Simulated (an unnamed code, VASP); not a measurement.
CaSn2: VASP beside the unnamed code

```
CELL_PARAMETERS angstrom
0.00000 3.39085 3.39085
3.39085 0.00000 3.39085
3.39085 3.39085 0.00000
ATOMIC_POSITIONS crystal
Ca 0.00000 0.00000 0.00000
Sn 0.25000 0.25000 0.25000
Sn 0.75000 0.75000 0.75000
```

Alike in both runs: task relaxation of cell and atoms; functional PBE; k mesh 4 × 4 × 4; occupations gaussian, width 0.1 eV; no spin polarisation.

|  | VASP | unnamed code |
| --- | --- | --- |
| version | VASP 6.6.1 | unnamed code |
| potentials or method | VASP PAW PBE potentials, release 64 (Ca_sv, Sn_d) | scalar-relativistic, plane waves, PAW |
| plane-wave cutoff (eV) | 600 | 420 |
| valence electrons in the cell | 38 | 38 |

|  | VASP | unnamed code | unnamed code less VASP |
| --- | --- | --- | --- |
| gap on the k mesh at the Fermi level, each at its own relaxed structure (eV) | none | none | - |
| relaxed volume (Å³/atom) | 32.43 | 32.59 | +0.158 |
| relaxed length of the cell vector where the two differ most in proportion (Å) | 5.163 | 5.171 | +0.0084 |

A gap of «none» marks a metal or a gap that the smearing closes.

The k mesh is coarse, so the values compare programs but aren't converged. Noted on VASP's run: the volume moved by over 15 %.

Cost of the runs:

|  | VASP | unnamed code |
| --- | --- | --- |
| wall time | not given | 6.6 s |
| run on | 1 core | 1 thread |
| processor | Intel Xeon Platinum 8488C (Sapphire Rapids) | Arm Neoverse V2 |
| launch command | `mpirun -np 1 vasp_std > vasp.out` | `dft run input.yaml --threads 1 --pin off --max-ram 2560MiB --backend cpu --events-out ev --progress --plain --runs-dir out` |

Each time is that of a single run on a host shared with other jobs, which can slow it. The unnamed code's time covers its whole relaxation, of 5 steps. The unnamed code was a development build. These times show the scale of the cost.
